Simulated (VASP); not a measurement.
# Hf (Im-3m) in VASP: further runs

The runs below take Hf through single point, with PBEsol.

All numbers are computed with VASP 6.6.1; they aren't measurements. Logs are shortened: lines on timing, memory, paths and dates and some standing lists are left out, and cuts for length are marked.

### Step 1. The cell of the first run

Symmetry: Im-3m, No. 229, cubic system. The conventional cell has a = 3.491 Å, b = 3.491 Å, c = 3.491 Å, α = 90.00°, β = 90.00°, γ = 90.00°. Hf (site symmetry m-3m) has 14 Hf at 3.02 to 3.49 Å within 4.0 Å.

This isn't the form of Hf at room conditions, which is hcp.

### Step 2. Single point, PBEsol

INCAR reads:

```
  PREC = Accurate
  ENCUT = 500
  EDIFF = 1E-6
  ISMEAR = 0
  SIGMA = 0.1
  LREAL = False
  LASPH = True
  NELM = 120
  ALGO = Normal
  ISIF = 2
  LWAVE = False
  LCHARG = False
  GGA = PS
  NBANDS = 11
  GGA_COMPAT = False
```

KPOINTS reads:

```
regular mesh
0
Gamma
  18 18 18
```

POSCAR reads:

```
Hf
1.0
   -1.7454785322      1.7454785322      1.7454785322
    1.7454785322     -1.7454785322      1.7454785322
    1.7454785322      1.7454785322     -1.7454785322
Hf
1
Direct
    0.0000000000      0.0000000000      0.0000000000
```

Potentials or basis: VASP PAW PBE potentials, release 64 (Hf_pv).

Launch:

```sh
$ cat potpaw_PBE.64/Hf_pv/POTCAR > POTCAR
$ mpirun -np 1 vasp_std > vasp.out
```

OUTCAR:

```text
PREC = Accurate
   ENCUT = 500
   EDIFF = 1E-6
   ISMEAR = 0
   LREAL = False
   LASPH = True
   NELM = 120
   ISIF = 2
   GGA = PS

 ion  position               nearest neighbor table
   1  0.000  0.000  0.000-

  LATTYP: Found a body centered cubic cell.
 ALAT       =     3.4909570644

  Lattice vectors:

 A1 = (  -1.7454785322,   1.7454785322,   1.7454785322)
 A2 = (   1.7454785322,  -1.7454785322,   1.7454785322)
 A3 = (   1.7454785322,   1.7454785322,  -1.7454785322)

Analysis of symmetry for initial positions (statically):
=====================================================================
 Subroutine PRICEL returns:
 Original cell was already a primitive cell.

 Routine SETGRP: Setting up the symmetry group for a
 body centered cubic supercell.

 Subroutine GETGRP returns: Found 48 space group operations
 (whereof 48 operations were pure point group operations)
 out of a pool of 48 trial point group operations.

The static configuration has the point symmetry O_h .

Analysis of symmetry for dynamics (positions and initial velocities):
=====================================================================
 Subroutine PRICEL returns:
 Original cell was already a primitive cell.

 Routine SETGRP: Setting up the symmetry group for a
 body centered cubic supercell.

 Subroutine GETGRP returns: Found 48 space group operations
 (whereof 48 operations were pure point group operations)
 out of a pool of 48 trial point group operations.

The dynamic configuration has the point symmetry O_h .

 Subroutine INISYM returns: Found 48 space group operations
 (whereof 48 operations are pure point group operations),
 and found     1 'primitive' translations

----------------------------------------------------------------------------------------

                                     Primitive cell

  volume of cell :      21.2718

  direct lattice vectors                    reciprocal lattice vectors
    -1.745478532  1.745478532  1.745478532     0.000000000  0.286454397  0.286454397
     1.745478532 -1.745478532  1.745478532     0.286454397  0.000000000  0.286454397
     1.745478532  1.745478532 -1.745478532     0.286454397  0.286454397  0.000000000

  length of vectors
     3.023257501  3.023257501  3.023257501     0.405107693  0.405107693  0.405107693

  position of ions in fractional coordinates (direct lattice)
     0.000000000  0.000000000  0.000000000

  ion indices of the primitive-cell ions
   primitive index   ion index
                 1           1

----------------------------------------------------------------------------------------

 KPOINTS: regular mesh

Automatic generation of k-mesh.
 Grid dimensions read from file:
 generate k-points for:   18   18   18

 Generating k-lattice:

  Cartesian coordinates                     Fractional coordinates (reciprocal lattice)
     0.000000000  0.015914133  0.015914133     0.055555556  0.000000000  0.000000000
     0.015914133  0.000000000  0.015914133     0.000000000  0.055555556  0.000000000
     0.015914133  0.015914133  0.000000000     0.000000000  0.000000000  0.055555556

  Length of vectors
     0.022505983  0.022505983  0.022505983

  Shift w.r.t. Gamma in fractional coordinates (k-lattice)
     0.000000000  0.000000000  0.000000000

 Subroutine IBZKPT returns following result:
 ===========================================

 Found    195 irreducible k-points:

 Following reciprocal coordinates:
            Coordinates               Weight
  0.000000  0.000000  0.000000      1.000000
  0.055556  0.000000  0.000000     12.000000
  0.111111  0.000000  0.000000     12.000000
  0.166667  0.000000  0.000000     12.000000
  0.222222  0.000000  0.000000     12.000000
  0.277778  0.000000  0.000000     12.000000
[... 16 lines left out ...]
  0.333333  0.111111  0.000000     48.000000
  0.388889  0.111111 -0.000000     48.000000
 [... further k-points ...]
   k-points           NKPTS =    195   k-points in BZ     NKDIM =    195   number of bands    NBANDS=     11
   number of dos      NEDOS =    301   number of ions     NIONS =      1
   total plane-waves  NPLWV =  13824
   dimension x,y,z NGX =    24 NGY =   24 NGZ =   24
   dimension x,y,z NGXF=    48 NGYF=   48 NGZF=   48
   ions per type =               1
   NGX,Y,Z   is equivalent  to a cutoff of  13.20, 13.20, 13.20 a.u.
   NGXF,Y,Z  is equivalent  to a cutoff of  26.39, 26.39, 26.39 a.u.
 SYSTEM =  unknown system
   PREC   = accura    normal or accurate (medium, high low for compatibility)
   ISTART =      0    job   : 0-new  1-cont  2-samecut
   ICHARG =      2    charge: 1-file 2-atom 10-const
   ISPIN  =      1    spin polarized calculation?
   LNONCOLLINEAR =      F non collinear calculations
   LSORBIT =      F    spin-orbit coupling
   LASPH  =      T    aspherical Exc in radial PAW
   ENCUT  =  500.0 eV  36.75 Ry    6.06 a.u.   5.51  5.51  5.51*2*pi/ulx,y,z
   NELM   =    120;   NELMIN=  2; NELMDL= -5     # of ELM steps
   EDIFF  = 0.1E-05   stopping-criterion for ELM
   LREAL  =      F    real-space projection
   EDIFFG = 0.1E-04   stopping-criterion for IOM
   NSW    =      0    number of steps for IOM
   IBRION =     -1    ionic relax: 0-MD 1-quasi-New 2-CG
   NFREE  =      0    steps in history (QN), initial steepest desc. (CG)
   ISIF   =      2    stress and relaxation
   ISYM   =      2    0-nonsym 1-usesym 2-fastsym
   POTIM  = 0.5000    time-step for ionic-motion
   TEBEG  =    0.0;   TEEND  =   0.0 temperature during run
   PSTRESS=    0.0 pullay stress
   NELECT =      10.0000    total number of electrons
   NUPDOWN=      -1.0000    fix difference up-down
   EMIN   =  10.00;   EMAX   =-10.00  energy-range for DOS
   EFERMI =   0.00;   METHOD = LEGACY
   ISMEAR =     0;   SIGMA  =   0.10  broadening in eV -4-tet -1-fermi 0-gaus
   EFERMI_NEDOS =   21; number of points for ismear=-14 and -15
   IALGO  =     38    algorithm
   IMIX   =      4    mixing-type and parameters
     AMIX     =   0.40;   BMIX     =  1.00
     AMIX_MAG =   1.60;   BMIX_MAG =  1.00
  volume/ion in A,a.u.               =      21.27       143.55
  Fermi-wavevector in a.u.,A,eV,Ry     =   1.272937  2.405503 22.046461  1.620369
  Thomas-Fermi vector in A             =   2.405788
   LORBIT       =      0    0 simple, 1 ext, 2 COOP (PROOUT), +10 PAW based schemes
   GGA     = PS    functional components
   LHFCALC =     F    Hartree Fock is set to
   AEXX    =    0.0000 exact exchange contribution
   IVDW    =     0    specifies the selected vdW correction
   LEPSILON=     F    determine dielectric tensor
   LRPA    =     F    only Hartree local field effects (RPA)
 non-spin polarized calculation
 Gauss-broadening in eV      SIGMA  =   0.10
  energy-cutoff  :      500.00
  volume of cell :       21.27
 maximum number of plane-waves:       559
 NGX is ok and might be reduce to    24

 number of electron      10.0000000 magnetization

 number of electron       9.9999998 magnetization

 Free energy of the ion-electron system (eV)
  ---------------------------------------------------
  ext. energy  EPLUGINS =         0.00000000
  ---------------------------------------------------
  free energy    TOTEN  =       -10.33827435 eV

  energy without entropy =      -10.32880309  energy(sigma->0) =      -10.33353872

 E-fermi :   4.7502     XC(G=0): -11.6228

 val. band max:        4.7399348902   @ k =   0.2778   0.1111   0.0556
 cond. band min:       4.7507852535   @ k =   0.3333   0.1667   0.1667
 fundamental gap:      0.0108503634
 Fermi energy:         4.7502236504

 k-point     1 :       0.0000    0.0000    0.0000
  band No.  band energies     occupation
      1     -24.8244      2.00000
      2     -24.8244      2.00000
      3     -24.8244      2.00000
      4      -2.4468      2.00000
      5       6.3061      0.00000
      6       6.3061      0.00000
      7       6.3061      0.00000
      8       9.2494      0.00000
      9       9.2494      0.00000
     10      18.3219      0.00000
     11      18.3219      0.00000

 k-point     2 :       0.0556    0.0000    0.0000
  band No.  band energies     occupation
      1     -24.8563      2.00000
      2     -24.8342      2.00000
      3     -24.8246      2.00000
      4      -2.3247      2.00000
      5       6.2185      0.00000
      6       6.2745      0.00000
      7       6.4264      0.00000
      8       9.1006      0.00000
      9       9.2468      0.00000
     10      18.1958      0.00000
     11      18.4430      0.00000

 k-point     3 :       0.1111    0.0000    0.0000
  band No.  band energies     occupation
      1     -24.9472      2.00000
      2     -24.8622      2.00000
      3     -24.8251      2.00000
      4      -1.9692      2.00000
      5       5.9786      0.00000
      6       6.1447      0.00000
      7       6.7842      0.00000
      8       8.7993      0.00000
      9       9.2479      0.00000
     10      18.1933      0.00000
     11      18.7514      0.00000

 k-point     4 :       0.1667    0.0000    0.0000
  band No.  band energies     occupation
      1     -25.0835      2.00000
      2     -24.9048      2.00000
      3     -24.8259      2.00000
      4      -1.4146      2.00000
      5       5.6410      0.00000
      6       5.8610      0.00000
      7       7.3696      0.00000
      8       8.6088      0.00000
      9       9.2736      0.00000
     10      18.1887      0.00000
     11      19.0346      0.00000
[... 239 lines left out ...]
 k-point    22 :       0.2778    0.1111    0.0000
  band No.  band energies     occupation
      1     -25.5678      2.00000
      2     -25.0813      2.00000
      3     -24.8699      2.00000
      4       0.9568      2.00000
      5       4.5382      1.99729
      6       4.8754      0.07680
      7       8.7052      0.00000
      8       9.9543      0.00000
      9      10.6888      0.00000
     10      17.0281      0.00000
     11      18.1517      0.00000

 k-point    23 :       0.3333    0.1111    0.0000
  band No.  band energies     occupation
      1     -25.6715      2.00000
      2     -25.1315      2.00000
      3     -24.8718      2.00000
      4       1.3679      2.00000
      5       4.3536      2.00000
      6       5.0630      0.00001
      7       8.9214      0.00000
      8      10.0598      0.00000
      9      11.8095      0.00000
     10      16.0926      0.00000
     11      17.2368      0.00000

 k-point    24 :       0.3889    0.1111   -0.0000
  band No.  band energies     occupation
      1     -25.7379      2.00000
      2     -25.1643      2.00000
      3     -24.8730      2.00000
      4       1.5397      2.00000
      5       4.2364      2.00000
      6       5.4381      0.00000
      7       8.9609      0.00000
      8      10.2141      0.00000
      9      12.7657      0.00000
     10      15.3046      0.00000
     11      16.5329      0.00000

 [... further k-points ...]

------------------------ aborting loop because EDIFF is reached ----------------------------------------

  FORCE on cell =-STRESS in cart. coord.  units (eV):
  Direction    XX          YY          ZZ          XY          YZ          ZX
  --------------------------------------------------------------------------------------
  -------------------------------------------------------------------------------------
  Total       -0.0348054     -0.0348054     -0.0348054     -0.0000000      0.0000000      0.0000000
  in kB       -2.6215255     -2.6215255     -2.6215255     -0.0000000      0.0000000      0.0000000
  external PRESSURE =      -2.6215255 kB  Pullay stress =       0.0000000 kB

 VOLUME and BASIS-vectors are now :
 -----------------------------------------------------------------------------
  energy-cutoff  :      500.00
  volume of cell :       21.27
      direct lattice vectors                 reciprocal lattice vectors
    -1.745478532  1.745478532  1.745478532     0.000000000  0.286454397  0.286454397
     1.745478532 -1.745478532  1.745478532     0.286454397  0.000000000  0.286454397
     1.745478532  1.745478532 -1.745478532     0.286454397  0.286454397  0.000000000

 POSITION                                       TOTAL-FORCE (eV/Angst)
 -----------------------------------------------------------------------------------
      0.00000      0.00000      0.00000        -0.000000     -0.000000     -0.000000
 -----------------------------------------------------------------------------------
    total drift:                                0.000000      0.000000      0.000000

  FREE ENERGIE OF THE ION-ELECTRON SYSTEM (eV)
  ---------------------------------------------------
  free  energy   TOTEN  =       -10.3382743526 eV

  energy  without entropy=      -10.3288030895  energy(sigma->0) =      -10.33353872
```

Run time: 21 s. Hardware: 1 thread of Intel Xeon 8481C, shared host; peak memory 0.17 GiB.

What came out:

```yaml
Free_energy: -10.3383 eV
Pressure: -0.3 GPa
Band_gap_on_the_k_mesh: zero (bands 5 and 6 overlap by 2.24 eV)
```

Caveat: the PAW data sets were made with another functional, which shifts forces and pressure a little; spin-orbit coupling is left out, which moves the levels of the heavy elements.

### Step 3. Single point, PBEsol

This run uses another cell than the first one, of 13.65 Å³/atom.

INCAR reads:

```
SYSTEM = Hf
ALGO = Normal
EDIFF = 1E-6
ENCUT = 500
GGA = PS
GGA_COMPAT = .False.
ISIF = 2
ISMEAR = 0
LASPH = .True.
LCHARG = .False.
LREAL = .False.
LWAVE = .False.
NBANDS = 11
NELM = 120
PREC = Accurate
SIGMA = 0.1
```

KPOINTS reads:

```
k-points
0
Gamma
  18 18 18
  0 0 0
```

POSCAR reads:

```
Hf
1.0
   -1.5055252415      1.5055252415      1.5055252415
    1.5055252415     -1.5055252415      1.5055252415
    1.5055252415      1.5055252415     -1.5055252415
Hf
1
Direct
    0.0000000000      0.0000000000      0.0000000000
```

Potentials or basis: VASP PAW PBE potentials, release 64 (Hf_pv).

Launch:

```sh
$ cat potpaw_PBE.64/Hf_pv/POTCAR > POTCAR
$ mpirun -np 1 vasp_std > vasp.out
```

Run time: 18 s. Hardware: 1 thread of Intel Xeon 8481C, shared host; peak memory 0.15 GiB.

Results (log left out):

| Quantity | Value |
| --- | --- |
| Free energy | -8.6702 eV |
| Pressure | 99.1 GPa |
| Band gap on the k mesh | zero (bands 5 and 6 overlap by 2.96 eV) |

Levels at points of the mesh, in eV from the Fermi level:
```tsv
k point	band 1	band 2	band 3	band 4	band 5	band 6	band 7	band 8	band 9	band 10
(0.00, 0.00, 0.00)	-27.85	-27.85	-27.85	-8.10	1.64	1.64	1.64	6.11	6.11	14.73
(0.50, 0.00, 0.00)	-31.45	-28.93	-27.92	-5.36	-1.93	4.70	6.51	8.06	13.06	13.15
(0.50, 0.50, 0.50)	-30.21	-30.21	-30.21	-5.57	-5.57	11.26	11.26	11.26	12.78	12.78
```

Caveat: the cell stands under pressure; the PAW data sets were made with another functional, which shifts forces and pressure a little; spin-orbit coupling is left out, which moves the levels of the heavy elements.

[end of part 1 of 2]

The gap in the log of VASP goes by the Fermi energy; the results here count the filled bands.